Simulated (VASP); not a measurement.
# Ga4SbAs3 (Amm2) in VASP: relaxation of cell and atoms with PBE

Aim: the relaxation of cell and atoms of Ga4SbAs3 with PBE.

Program: VASP 6.6.1. These are calculated values, not measurements. Logs are shortened: lines on timing, memory, paths and dates and some standing lists are left out, and cuts for length are marked.

## Step 1: The cell of the first run

It takes space group Amm2 (No. 38, orthorhombic). The conventional cell has a = 3.968 Å, b = 7.935 Å, c = 11.222 Å, α = 90.00°, β = 90.00°, γ = 90.00°. As (site symmetry mm2) has 4 Ga at 2.43 Å within 3.2 Å. Within 3.2 Å of As (site symmetry m) lie 4 Ga at 2.43 Å. Within 3.2 Å of Sb (site symmetry mm2) lie 4 Ga at 2.43 Å. Within 3.2 Å of Ga (site symmetry mm2) lie 4 As at 2.43 Å. Ga (site symmetry m) has 3 As at 2.43 Å and 1 Sb at 2.43 Å within 3.2 Å. Within 3.2 Å of Ga (site symmetry mm2) lie 2 As at 2.43 Å and 2 Sb at 2.43 Å.

## Step 2: Relaxation of cell and atoms, PBE

File INCAR:

```
PREC = Accurate
ENCUT = 600
EDIFF = 1E-6
ISMEAR = -1
SIGMA = 0.02
LREAL = F
LASPH = T
NELM = 80
ALGO = Normal
ISIF = 3
LWAVE = F
LCHARG = F
GGA = PE
IBRION = 2
NSW = 80
EDIFFG = -0.005
```

File KPOINTS:

```
Automatic mesh
0
Gamma
  6 4 4
```

File POSCAR:

```
Ga4SbAs3
1.0
    3.9675610109      0.0000000000      0.0000000000
    0.0000000000      3.9675610109      5.6109785911
    0.0000000000     -3.9675610109      5.6109785911
As Sb Ga
3 1 4
Direct
    0.0000000000      0.0000000000      0.0000000000
    0.5000000000      0.0000000000      0.5000000000
    0.5000000000      0.5000000000      0.0000000000
    0.0000000000      0.5000000000      0.5000000000
    0.5000000000      0.8750000000      0.8750000000
    0.0000000000      0.8750000000      0.3750000000
    0.0000000000      0.3750000000      0.8750000000
    0.5000000000      0.3750000000      0.3750000000
```

Potentials or basis: VASP PAW PBE potentials, release 64 (As, Sb, Ga_d).

Started as:

```bash
$ cat potpaw_PBE.64/As/POTCAR potpaw_PBE.64/Sb/POTCAR potpaw_PBE.64/Ga_d/POTCAR > POTCAR
$ mpirun -np 1 vasp_std > vasp.out
```

OUTCAR:

```text
PREC = Accurate
   ENCUT = 600
   EDIFF = 1E-6
   ISMEAR = -1
   LREAL = F
   LASPH = T
   NELM = 80
   ISIF = 3
   GGA = PE
   IBRION = 2
   NSW = 80
   EDIFFG = -0.005

 ion  position               nearest neighbor table
   1  0.000  0.000  0.000-   5 2.43   6 2.43   7 2.43   5 2.43
   2  0.500  0.000  0.500-   5 2.43   6 2.43   8 2.43   6 2.43
   3  0.500  0.500  0.000-   5 2.43   7 2.43   8 2.43   7 2.43
   4  0.000  0.500  0.500-   6 2.43   7 2.43   8 2.43   8 2.43
   5  0.500  0.875  0.875-   1 2.43   2 2.43   3 2.43   1 2.43
   6  0.000  0.875  0.375-   1 2.43   2 2.43   4 2.43   2 2.43
   7  0.000  0.375  0.875-   1 2.43   3 2.43   4 2.43   3 2.43
   8  0.500  0.375  0.375-   2 2.43   3 2.43   4 2.43   4 2.43

  LATTYP: Found a base centered orthorhombic cell.
 ALAT       =     7.9351220218
 B/A-ratio  =     1.4142135624
 C/A-ratio  =     0.5000000000

  Lattice vectors:

 A1 = (   0.0000000000,   3.9675610109,  -5.6109785911)
 A2 = (   0.0000000000,   3.9675610109,   5.6109785911)
 A3 = (   3.9675610109,   0.0000000000,   0.0000000000)

Analysis of symmetry for initial positions (statically):
=====================================================================
 Subroutine PRICEL returns:
 Original cell was already a primitive cell.

 Routine SETGRP: Setting up the symmetry group for a
 base centered orthorhombic supercell.

 Subroutine GETGRP returns: Found  4 space group operations
 (whereof  4 operations were pure point group operations)
 out of a pool of  8 trial point group operations.

The static configuration has the point symmetry C_2v.

Analysis of symmetry for dynamics (positions and initial velocities):
=====================================================================
 Subroutine PRICEL returns:
 Original cell was already a primitive cell.

 Routine SETGRP: Setting up the symmetry group for a
 base centered orthorhombic supercell.

 Subroutine GETGRP returns: Found  4 space group operations
 (whereof  4 operations were pure point group operations)
 out of a pool of  8 trial point group operations.

The dynamic configuration has the point symmetry C_2v.

 Subroutine INISYM returns: Found  4 space group operations
 (whereof  4 operations are pure point group operations),
 and found     1 'primitive' translations

----------------------------------------------------------------------------------------

                                     Primitive cell

  volume of cell :     176.6509

  direct lattice vectors                    reciprocal lattice vectors
     3.967561011  0.000000000  0.000000000     0.252044013  0.000000000  0.000000000
     0.000000000  3.967561011  5.610978591     0.000000000  0.126022007  0.089111015
     0.000000000 -3.967561011  5.610978591     0.000000000 -0.126022007  0.089111015

  length of vectors
     3.967561011  6.872017253  6.872017253     0.252044013  0.154344806  0.154344806

  position of ions in fractional coordinates (direct lattice)
     0.000000000  0.000000000  0.000000000
     0.500000000  1.000000000  0.500000000
     0.500000000  0.500000000  1.000000000
     0.000000000  0.500000000  0.500000000
     0.500000000  0.875000000  0.875000000
     0.000000000  0.875000000  0.375000000
     0.000000000  0.375000000  0.875000000
     0.500000000  0.375000000  0.375000000

  ion indices of the primitive-cell ions
   primitive index   ion index
                 1           1
                 2           2
                 3           3
                 4           4
                 5           5
                 6           6
                 7           7
                 8           8

----------------------------------------------------------------------------------------

 KPOINTS: Automatic mesh

Automatic generation of k-mesh.
 Grid dimensions read from file:
 generate k-points for:    6    4    4

 Generating k-lattice:

  Cartesian coordinates                     Fractional coordinates (reciprocal lattice)
     0.042007336  0.000000000  0.000000000     0.166666667  0.000000000  0.000000000
     0.000000000  0.031505502  0.022277754     0.000000000  0.250000000 -0.000000000
     0.000000000 -0.031505502  0.022277754     0.000000000 -0.000000000  0.250000000

  Length of vectors
     0.042007336  0.038586202  0.038586202

  Shift w.r.t. Gamma in fractional coordinates (k-lattice)
     0.000000000  0.000000000  0.000000000

 Subroutine IBZKPT returns following result:
 ===========================================

 Found     28 irreducible k-points:

 Following reciprocal coordinates:
            Coordinates               Weight
  0.000000  0.000000  0.000000      1.000000
  0.166667  0.000000  0.000000      2.000000
  0.333333  0.000000  0.000000      2.000000
  0.500000  0.000000  0.000000      1.000000
  0.000000  0.250000  0.000000      4.000000
  0.166667  0.250000  0.000000      8.000000
[... 16 lines left out ...]
  0.333333 -0.250000  0.250000      4.000000
  0.500000 -0.250000  0.250000      2.000000
 [... further k-points ...]
   k-points           NKPTS =     28   k-points in BZ     NKDIM =     28   number of bands    NBANDS=     43
   number of dos      NEDOS =    301   number of ions     NIONS =      8
   total plane-waves  NPLWV = 100352
   dimension x,y,z NGX =    32 NGY =   56 NGZ =   56
   dimension x,y,z NGXF=    64 NGYF=  112 NGZF=  112
   ions per type =               3   1   4
   NGX,Y,Z   is equivalent  to a cutoff of  13.41, 13.55, 13.55 a.u.
   NGXF,Y,Z  is equivalent  to a cutoff of  26.82, 27.09, 27.09 a.u.
 SYSTEM =  unknown system
   PREC   = accura    normal or accurate (medium, high low for compatibility)
   ISTART =      0    job   : 0-new  1-cont  2-samecut
   ICHARG =      2    charge: 1-file 2-atom 10-const
   ISPIN  =      1    spin polarized calculation?
   LNONCOLLINEAR =      F non collinear calculations
   LSORBIT =      F    spin-orbit coupling
   LASPH  =      T    aspherical Exc in radial PAW
   ENCUT  =  600.0 eV  44.10 Ry    6.64 a.u.   7.92 13.73 13.73*2*pi/ulx,y,z
   NELM   =     80;   NELMIN=  2; NELMDL= -5     # of ELM steps
   EDIFF  = 0.1E-05   stopping-criterion for ELM
   LREAL  =      F    real-space projection
   EDIFFG = -.5E-02   stopping-criterion for IOM
   NSW    =     80    number of steps for IOM
   IBRION =      2    ionic relax: 0-MD 1-quasi-New 2-CG
   NFREE  =      1    steps in history (QN), initial steepest desc. (CG)
   ISIF   =      3    stress and relaxation
   ISYM   =      2    0-nonsym 1-usesym 2-fastsym
   POTIM  = 0.5000    time-step for ionic-motion
   TEBEG  =    0.0;   TEEND  =   0.0 temperature during run
   PSTRESS=    0.0 pullay stress
   NELECT =      72.0000    total number of electrons
   NUPDOWN=      -1.0000    fix difference up-down
   EMIN   =  10.00;   EMAX   =-10.00  energy-range for DOS
   EFERMI =   0.00;   METHOD = LEGACY
   ISMEAR =    -1;   SIGMA  =   0.02  broadening in eV -4-tet -1-fermi 0-gaus
   EFERMI_NEDOS =   21; number of points for ismear=-14 and -15
   IALGO  =     38    algorithm
   IMIX   =      4    mixing-type and parameters
     AMIX     =   0.40;   BMIX     =  1.00
     AMIX_MAG =   1.60;   BMIX_MAG =  1.00
  volume/ion in A,a.u.               =      22.08       149.01
  Fermi-wavevector in a.u.,A,eV,Ry     =   1.213800  2.293749 20.045598  1.473310
  Thomas-Fermi vector in A             =   2.349240
   LORBIT       =      0    0 simple, 1 ext, 2 COOP (PROOUT), +10 PAW based schemes
   GGA     = PE    functional components
   LHFCALC =     F    Hartree Fock is set to
   AEXX    =    0.0000 exact exchange contribution
   IVDW    =     0    specifies the selected vdW correction
   LEPSILON=     F    determine dielectric tensor
   LRPA    =     F    only Hartree local field effects (RPA)
 conjugate gradient relaxation of ions
 non-spin polarized calculation
  energy-cutoff  :      600.00
  volume of cell :      176.65
 maximum number of plane-waves:      5950
 NGX is ok and might be reduce to    32
   NGX = 15   NGY = 27   NGZ = 27

--------------------------------------- Ionic step        1  -------------------------------------------

 number of electron      71.9999961 magnetization

 Free energy of the ion-electron system (eV)
  ---------------------------------------------------
  ext. energy  EPLUGINS =         0.00000000
  ---------------------------------------------------
  free energy    TOTEN  =       -30.97063117 eV

  energy without entropy =      -30.97063117  energy(sigma->0) =      -30.97063117

 E-fermi :   5.4422     XC(G=0):  -9.8386

 val. band max:        5.1295200712   @ k =   0.0000   0.0000   0.0000
 cond. band min:       5.7495321210   @ k =   0.0000   0.0000   0.0000
 fundamental gap:      0.6200120498
 Fermi energy:         5.4421582762

 k-point     1 :       0.0000    0.0000    0.0000
  band No.  band energies     occupation
      1     -10.1401      2.00000
      2     -10.0798      2.00000
      3     -10.0701      2.00000
      4     -10.0514      2.00000
      5     -10.0314      2.00000
      6     -10.0122      2.00000
[... 1214 lines left out ...]
  FREE ENERGIE OF THE ION-ELECTRON SYSTEM (eV)
  ---------------------------------------------------
  free  energy   TOTEN  =       -31.9348117533 eV

  energy  without entropy=      -31.9342476295  energy(sigma->0) =      -31.93452969

[... ionic steps 4 to 10 ...]

--------------------------------------- Ionic step       11  -------------------------------------------

 number of electron      71.9999979 magnetization

------------------------ aborting loop because EDIFF is reached ----------------------------------------

  FORCE on cell =-STRESS in cart. coord.  units (eV):
  Direction    XX          YY          ZZ          XY          YZ          ZX
  --------------------------------------------------------------------------------------
  -------------------------------------------------------------------------------------
  Total        0.0482628      0.0746799      0.0655589      0.0000000      0.0000000      0.0000000
  in kB        0.3814030      0.5901685      0.5180884      0.0000000      0.0000000      0.0000000
  external PRESSURE =       0.4965533 kB  Pullay stress =       0.0000000 kB
[... 69 lines left out ...]
  energy  without entropy=      -31.9640525488  energy(sigma->0) =      -31.96413662

--------------------------------------- Ionic step       13  -------------------------------------------

 number of electron      71.9999978 magnetization

 Free energy of the ion-electron system (eV)
  ---------------------------------------------------
  ext. energy  EPLUGINS =         0.00000000
  ---------------------------------------------------
  free energy    TOTEN  =       -31.96422123 eV

  energy without entropy =      -31.96405323  energy(sigma->0) =      -31.96413723

 E-fermi :   3.8667     XC(G=0):  -9.2226

 val. band max:        3.8025827163   @ k =   0.0000   0.0000   0.0000
 cond. band min:       3.9272755710   @ k =   0.0000   0.0000   0.0000
 fundamental gap:      0.1246928547
 Fermi energy:         3.8666959632

 k-point     1 :       0.0000    0.0000    0.0000
  band No.  band energies     occupation
      1     -11.2176      2.00000
      2     -11.1967      2.00000
      3     -11.1711      2.00000
      4     -11.1367      2.00000
      5     -11.1296      2.00000
      6     -11.0958      2.00000
[... 1130 lines left out ...]
  FREE ENERGIE OF THE ION-ELECTRON SYSTEM (eV)
  ---------------------------------------------------
  free  energy   TOTEN  =       -31.9642212264 eV

  energy  without entropy=      -31.9640532265  energy(sigma->0) =      -31.96413723

 reached required accuracy - stopping structural energy minimisation
```

Run time: 34 min. Hardware: 1 thread of Intel Xeon 8259CL, shared host; peak memory 0.48 GiB.

What came out:

| Item | Value |
| --- | --- |
| Free energy | -31.9642 eV |
| Relaxed volume | 25.34 Å³/atom |
| Relaxed cell | a = 4.154 Å, b = 7.194 Å, c = 7.194 Å, α = 70.58°, β = 90.00°, γ = 90.00° |
| Space group after relaxing (to 0.1 Å) | Amm2 (No. 38) |
| Energy gained by relaxing | 124.2 meV/atom |
| Ionic steps | 13 |
| Pressure after relaxing | 0.0 GPa |
| Largest force after relaxing | 0.003 eV/Å |
| Band gap on the k mesh | 0.12 eV |

Forces in eV/Å, atoms in the order of the input:
```
As   0.000  0.000  0.002
As   0.000 -0.003  0.001
As   0.000  0.003  0.001
Sb   0.000  0.000 -0.003
Ga   0.000  0.000  0.002
Ga   0.000 -0.001  0.000
Ga   0.000  0.001  0.000
Ga   0.000  0.000 -0.003
```

Step by step:
| step | energy change (eV) | largest force (eV/Å) | pressure (GPa) | volume (Å³) |
| --- | --- | --- | --- | --- |
| 1 | 0.0000 | 1.8199 | 11.05 | 176.65 |
| 2 | -0.8077 | 0.1515 | -3.45 | 218.53 |
| 3 | -0.9642 | 0.5373 | -0.37 | 204.46 |
| 4 | -0.9870 | 0.2399 | -0.13 | 203.23 |
| 5 | -0.9923 | 0.0635 | 0.17 | 202.06 |
| 6 | -0.9926 | 0.0550 | 0.11 | 202.25 |
| 7 | -0.9935 | 0.0300 | -0.01 | 202.75 |
| 8 | -0.9935 | 0.0299 | 0.01 | 202.75 |
| 9 | -0.9936 | 0.0081 | -0.04 | 202.84 |
| 10 | -0.9936 | 0.0064 | -0.02 | 202.85 |
| 11 | -0.9936 | 0.0032 | 0.05 | 202.74 |
| 12 | -0.9936 | 0.0063 | 0.00 | 202.76 |
| 13 | -0.9936 | 0.0031 | 0.00 | 202.75 |

Final structure:
```xyz
8
Lattice="4.1544 0.0000 0.0000 0.0000 4.1561 5.8715 0.0000 -4.1561 5.8715" Properties=species:S:1:pos:R:3 pbc="T T T"
As    0.0000    0.0000    0.0043
As    2.0772   -2.0754    2.9348
As    2.0772    2.0754    2.9348
Sb    0.0000    0.0000    5.8761
Ga    2.0772    0.0000   10.2838
Ga    0.0000    2.1563    7.3873
Ga    0.0000   -2.1563    7.3873
Ga    2.0772    0.0000    4.2921
```

Caveat: semilocal functionals underestimate gaps, and a narrow one can read as zero; spin-orbit coupling is left out, which moves the levels of the heavy elements.
